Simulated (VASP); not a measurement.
# NiO2 (P-3m1) in VASP: single point with r2SCAN

Aim: the single point of NiO2 with r2SCAN.

All numbers are computed with VASP 6.6.1; they aren't measurements. Logs are shortened: lines on timing, memory, paths and dates and some standing lists are left out, and cuts for length are marked.

## (1) The cell of the first run

It takes space group P-3m1 (No. 164, trigonal). Conventional cell: a = 2.814 Å, b = 2.814 Å, c = 4.483 Å, α = 90.00°, β = 90.00°, γ = 120.00°. Ni (site symmetry -3m) has 6 O at 1.86 Å within 2.5 Å. Within 2.5 Å of O (site symmetry 3m) lie 3 Ni at 1.86 Å and 3 O at 2.45 Å.

## (2) Single point, r2SCAN

Input file POSCAR:

```
NiO2
1.0
    2.8142722664      0.0000000000      0.0000000000
   -1.4071361332      2.4372312759      0.0000000000
    0.0000000000      0.0000000000      4.4833094013
Ni O
1 2
Direct
    0.0000000000      0.0000000000      0.5000000000
    0.6666666667      0.3333333333      0.7038965371
    0.3333333333      0.6666666667      0.2961034629
```

Input file INCAR.step1:

```
PREC = Accurate
ENCUT = 770
ISMEAR = 0
SIGMA = 0.05
LREAL = F
LASPH = T
NELM = 120
NBANDS = 22
GGA = PE
ALGO = Normal
EDIFF = 1E-5
LWAVE = T
LCHARG = F
GGA_COMPAT = F
```

Input file INCAR.step2:

```
PREC = Accurate
ENCUT = 770
EDIFF = 1E-6
ISMEAR = 0
SIGMA = 0.05
LREAL = F
LASPH = T
NELM = 120
ALGO = Normal
ISIF = 2
LWAVE = F
LCHARG = F
METAGGA = R2SCAN
LMIXTAU = T
NBANDS = 22
ISTART = 1
GGA_COMPAT = F
```

Input file KPOINTS:

```
regular mesh
0
Gamma
  12 12 8
```

Potentials or basis: VASP PAW PBE potentials, release 64 (Ni_sv_GW, O).

The run is started by

```sh
$ cat potpaw_PBE.64/Ni_sv_GW/POTCAR potpaw_PBE.64/O/POTCAR > POTCAR
$ cp INCAR.step1 INCAR
$ mpirun -np 1 vasp_std > vasp.out
$ cp INCAR.step2 INCAR
$ mpirun -np 1 vasp_std > vasp.out
```

OUTCAR:

```text
PREC = Accurate
   ENCUT = 770
   EDIFF = 1E-6
   ISMEAR = 0
   LREAL = F
   LASPH = T
   NELM = 120
   ISIF = 2
   METAGGA = R2SCAN
   ISTART = 1

 ion  position               nearest neighbor table
   1  0.000  0.000  0.500-   2 1.86   3 1.86   2 1.86   3 1.86   2 1.86   3 1.86
   2  0.667  0.333  0.704-   1 1.86   1 1.86   1 1.86
   3  0.333  0.667  0.296-   1 1.86   1 1.86   1 1.86

  LATTYP: Found a hexagonal cell.
 ALAT       =     2.8142722664
 C/A-ratio  =     1.5930617143

  Lattice vectors:

 A1 = (   2.8142722664,   0.0000000000,   0.0000000000)
 A2 = (  -1.4071361332,   2.4372312759,   0.0000000000)
 A3 = (   0.0000000000,   0.0000000000,   4.4833094013)

Analysis of symmetry for initial positions (statically):
=====================================================================
 Subroutine PRICEL returns:
 Original cell was already a primitive cell.

 Routine SETGRP: Setting up the symmetry group for a
 hexagonal supercell.

 Subroutine GETGRP returns: Found 12 space group operations
 (whereof 12 operations were pure point group operations)
 out of a pool of 24 trial point group operations.

The static configuration has the point symmetry D_3d.

Analysis of symmetry for dynamics (positions and initial velocities):
=====================================================================
 Subroutine PRICEL returns:
 Original cell was already a primitive cell.

 Routine SETGRP: Setting up the symmetry group for a
 hexagonal supercell.

 Subroutine GETGRP returns: Found 12 space group operations
 (whereof 12 operations were pure point group operations)
 out of a pool of 24 trial point group operations.

The dynamic configuration has the point symmetry D_3d.

 Subroutine INISYM returns: Found 12 space group operations
 (whereof 12 operations are pure point group operations),
 and found     1 'primitive' translations

----------------------------------------------------------------------------------------

                                     Primitive cell

  volume of cell :      30.7512

  direct lattice vectors                    reciprocal lattice vectors
     2.814272266  0.000000000  0.000000000     0.355331647  0.205150822  0.000000000
    -1.407136133  2.437231276  0.000000000     0.000000000  0.410301644  0.000000000
     0.000000000  0.000000000  4.483309401     0.000000000  0.000000000  0.223049518

  length of vectors
     2.814272266  2.814272266  4.483309401     0.410301644  0.410301644  0.223049518

  position of ions in fractional coordinates (direct lattice)
     0.000000000  0.000000000  0.500000000
     0.666666667  0.333333333  0.703896537
     0.333333333  0.666666667  0.296103463

  ion indices of the primitive-cell ions
   primitive index   ion index
                 1           1
                 2           2
                 3           3

----------------------------------------------------------------------------------------

 KPOINTS: regular mesh

Automatic generation of k-mesh.
 Grid dimensions read from file:
 generate k-points for:   12   12    8

 Generating k-lattice:

  Cartesian coordinates                     Fractional coordinates (reciprocal lattice)
     0.029610971  0.017095902  0.000000000     0.083333333  0.000000000  0.000000000
     0.000000000  0.034191804  0.000000000     0.000000000  0.083333333  0.000000000
     0.000000000  0.000000000  0.027881190     0.000000000  0.000000000  0.125000000

  Length of vectors
     0.034191804  0.034191804  0.027881190

  Shift w.r.t. Gamma in fractional coordinates (k-lattice)
     0.000000000  0.000000000  0.000000000

 Subroutine IBZKPT returns following result:
 ===========================================

 Found    131 irreducible k-points:

 Following reciprocal coordinates:
            Coordinates               Weight
  0.000000  0.000000  0.000000      1.000000
  0.083333 -0.000000  0.000000      6.000000
  0.166667 -0.000000  0.000000      6.000000
  0.250000 -0.000000  0.000000      6.000000
  0.333333 -0.000000  0.000000      6.000000
  0.416667 -0.000000  0.000000      6.000000
[... 16 lines left out ...]
  0.166667 -0.000000  0.125000      6.000000
  0.000000  0.166667  0.125000      6.000000
 [... further k-points ...]
   k-points           NKPTS =    131   k-points in BZ     NKDIM =    131   number of bands    NBANDS=     22
   number of dos      NEDOS =    301   number of ions     NIONS =      3
   total plane-waves  NPLWV =  32928
   dimension x,y,z NGX =    28 NGY =   28 NGZ =   42
   dimension x,y,z NGXF=    56 NGYF=   56 NGZF=   84
   ions per type =               1   2
   NGX,Y,Z   is equivalent  to a cutoff of  16.54, 16.54, 15.57 a.u.
   NGXF,Y,Z  is equivalent  to a cutoff of  33.08, 33.08, 31.15 a.u.
 SYSTEM =  unknown system
   PREC   = accura    normal or accurate (medium, high low for compatibility)
   ISTART =      1    job   : 0-new  1-cont  2-samecut
   ICHARG =      0    charge: 1-file 2-atom 10-const
   ISPIN  =      1    spin polarized calculation?
   LNONCOLLINEAR =      F non collinear calculations
   LSORBIT =      F    spin-orbit coupling
   LASPH  =      T    aspherical Exc in radial PAW
   ENCUT  =  770.0 eV  56.59 Ry    7.52 a.u.   6.37  6.37 10.14*2*pi/ulx,y,z
   NELM   =    120;   NELMIN=  2; NELMDL=  0     # of ELM steps
   EDIFF  = 0.1E-05   stopping-criterion for ELM
   LREAL  =      F    real-space projection
   EDIFFG = 0.1E-04   stopping-criterion for IOM
   NSW    =      0    number of steps for IOM
   IBRION =     -1    ionic relax: 0-MD 1-quasi-New 2-CG
   NFREE  =      0    steps in history (QN), initial steepest desc. (CG)
   ISIF   =      2    stress and relaxation
   ISYM   =      2    0-nonsym 1-usesym 2-fastsym
   POTIM  = 0.5000    time-step for ionic-motion
   TEBEG  =    0.0;   TEEND  =   0.0 temperature during run
   PSTRESS=    0.0 pullay stress
   NELECT =      30.0000    total number of electrons
   NUPDOWN=      -1.0000    fix difference up-down
   EMIN   =  10.00;   EMAX   =-10.00  energy-range for DOS
   EFERMI =   0.00;   METHOD = LEGACY
   ISMEAR =     0;   SIGMA  =   0.05  broadening in eV -4-tet -1-fermi 0-gaus
   EFERMI_NEDOS =   21; number of points for ismear=-14 and -15
   IALGO  =     38    algorithm
   IMIX   =      4    mixing-type and parameters
     AMIX     =   0.40;   BMIX     =  1.00
     AMIX_MAG =   1.60;   BMIX_MAG =  1.00
  volume/ion in A,a.u.               =      10.25        69.17
  Fermi-wavevector in a.u.,A,eV,Ry     =   1.623659  3.068270 35.868595  2.636267
  Thomas-Fermi vector in A             =   2.717073
   LORBIT       =      0    0 simple, 1 ext, 2 COOP (PROOUT), +10 PAW based schemes
   METAGGA = R2SCAN    functional components
   LHFCALC =     F    Hartree Fock is set to
   AEXX    =    0.0000 exact exchange contribution
   IVDW    =     0    specifies the selected vdW correction
   LEPSILON=     F    determine dielectric tensor
   LRPA    =     F    only Hartree local field effects (RPA)
 non-spin polarized calculation
 Gauss-broadening in eV      SIGMA  =   0.05
  energy-cutoff  :      770.00
  volume of cell :       30.75
 maximum number of plane-waves:      1518
 NGX is ok and might be reduce to    28

 number of electron      29.9999998 magnetization

 Free energy of the ion-electron system (eV)
  ---------------------------------------------------
  ext. energy  EPLUGINS =         0.00000000
  ---------------------------------------------------
  free energy    TOTEN  =       -27.55699413 eV

  energy without entropy =      -27.55699413  energy(sigma->0) =      -27.55699413

 E-fermi :   2.0605     XC(G=0): -11.8943

 val. band max:        1.8452491866   @ k =   0.0833   0.0833   0.5000
 cond. band min:       3.2125103771   @ k =   0.3333  -0.0000   0.2500
 fundamental gap:      1.3672611905
 Fermi energy:         2.0604631704

 k-point     1 :       0.0000    0.0000    0.0000
  band No.  band energies     occupation
      1    -106.0464      2.00000
      2     -65.0156      2.00000
      3     -65.0156      2.00000
      4     -64.7176      2.00000
      5     -18.7500      2.00000
      6     -16.1263      2.00000
[... 14 lines left out ...]
     21      22.5504      0.00000
     22      22.5504      0.00000

 k-point     2 :       0.0833   -0.0000    0.0000
  band No.  band energies     occupation
      1    -106.0462      2.00000
      2     -65.0188      2.00000
      3     -65.0164      2.00000
      4     -64.7172      2.00000
      5     -18.6592      2.00000
      6     -16.1399      2.00000
[... 14 lines left out ...]
     21      21.7390      0.00000
     22      22.7976      0.00000

 k-point     3 :       0.1667   -0.0000    0.0000
  band No.  band energies     occupation
      1    -106.0455      2.00000
      2     -65.0275      2.00000
      3     -65.0185      2.00000
      4     -64.7159      2.00000
      5     -18.4001      2.00000
      6     -16.1812      2.00000
[... 14 lines left out ...]
     21      20.2964      0.00000
     22      23.4237      0.00000

 k-point     4 :       0.2500   -0.0000    0.0000
  band No.  band energies     occupation
      1    -106.0445      2.00000
      2     -65.0394      2.00000
      3     -65.0214      2.00000
      4     -64.7142      2.00000
      5     -18.0130      2.00000
      6     -16.2526      2.00000
[... 14 lines left out ...]
     21      19.0706      0.00000
     22      21.9332      0.00000

 k-point     5 :       0.3333   -0.0000    0.0000
  band No.  band energies     occupation
      1    -106.0435      2.00000
      2     -65.0513      2.00000
      3     -65.0242      2.00000
      4     -64.7125      2.00000
      5     -17.5644      2.00000
      6     -16.3598      2.00000
[... 417 lines left out ...]
 k-point    22 :       0.0000    0.0833    0.1250
  band No.  band energies     occupation
      1    -106.0462      2.00000
      2     -65.0188      2.00000
      3     -65.0164      2.00000
      4     -64.7172      2.00000
      5     -18.6420      2.00000
      6     -16.1698      2.00000
[... 14 lines left out ...]
     21      21.7739      0.00000
     22      22.7817      0.00000

 k-point    23 :       0.1667   -0.0000    0.1250
  band No.  band energies     occupation
      1    -106.0455      2.00000
      2     -65.0275      2.00000
      3     -65.0185      2.00000
      4     -64.7159      2.00000
      5     -18.3845      2.00000
      6     -16.2055      2.00000
[... 14 lines left out ...]
     21      20.3145      0.00000
     22      23.4876      0.00000

 k-point    24 :       0.0000    0.1667    0.1250
  band No.  band energies     occupation
      1    -106.0455      2.00000
      2     -65.0275      2.00000
      3     -65.0185      2.00000
      4     -64.7159      2.00000
      5     -18.3831      2.00000
      6     -16.2083      2.00000
[... 14 lines left out ...]
     21      20.3675      0.00000
     22      23.2726      0.00000

 [... further k-points ...]

------------------------ aborting loop because EDIFF is reached ----------------------------------------

  FORCE on cell =-STRESS in cart. coord.  units (eV):
  Direction    XX          YY          ZZ          XY          YZ          ZX
  --------------------------------------------------------------------------------------
  -------------------------------------------------------------------------------------
  Total       -0.7225397     -0.7225397      0.3764586      0.0000000      0.0000000      0.0000000
  in kB      -37.6452955    -37.6452955     19.6140010      0.0000000      0.0000000      0.0000000
  external PRESSURE =     -18.5588634 kB  Pullay stress =       0.0000000 kB

 VOLUME and BASIS-vectors are now :
 -----------------------------------------------------------------------------
  energy-cutoff  :      770.00
  volume of cell :       30.75
      direct lattice vectors                 reciprocal lattice vectors
     2.814272266  0.000000000  0.000000000     0.355331647  0.205150822  0.000000000
    -1.407136133  2.437231276  0.000000000     0.000000000  0.410301644  0.000000000
     0.000000000  0.000000000  4.483309401     0.000000000  0.000000000  0.223049518

 POSITION                                       TOTAL-FORCE (eV/Angst)
 -----------------------------------------------------------------------------------
      0.00000      0.00000      2.24165         0.000000      0.000000      0.000000
      1.40714      0.81241      3.15579        -0.000000      0.000000      0.234110
     -0.00000      1.62482      1.32752        -0.000000     -0.000000     -0.234110
 -----------------------------------------------------------------------------------
    total drift:                               -0.000000      0.000000      0.000000

  FREE ENERGIE OF THE ION-ELECTRON SYSTEM (eV)
  ---------------------------------------------------
  free  energy   TOTEN  =       -27.5569941336 eV

  energy  without entropy=      -27.5569941336  energy(sigma->0) =      -27.55699413
```

Run time: 10 min. Hardware: 1 thread of AMD EPYC 7R13 (Zen 3), shared host; peak memory 0.29 GiB.

What came out:

```yaml
Free_energy: -27.5570 eV
Pressure: -1.9 GPa
Largest_force: 0.234 eV/Å
Band_gap_on_the_k_mesh: 1.37 eV (least direct gap 1.53 eV)
```

Forces in eV/Å, atoms in the order of the input:
```
Ni   0.000  0.000  0.000
O    0.000  0.000  0.234
O    0.000  0.000 -0.234
```

Levels at points of the mesh, in eV from the valence-band top:
| k point | band 13 | band 14 | band 15 | band 16 | band 17 | band 18 |
| --- | --- | --- | --- | --- | --- | --- |
| (0.00, 0.00, 0.00) | -0.99 | -0.50 | -0.46 | 2.66 | 2.66 | 8.62 |
| (0.50, 0.00, 0.00) | -2.00 | -1.84 | -1.09 | 1.89 | 2.64 | 13.69 |
| (0.00, 0.00, 0.50) | -1.04 | -1.04 | -0.09 | 2.71 | 2.71 | 10.85 |
| (0.50, 0.00, 0.50) | -1.85 | -1.31 | -1.24 | 1.91 | 2.54 | 12.65 |

Caveat: the stress differs along the axes, from -4 to 2 GPa; the PAW data sets were made with another functional, which shifts forces and pressure a little; the run has no spin polarisation. A k mesh can miss the band edges.
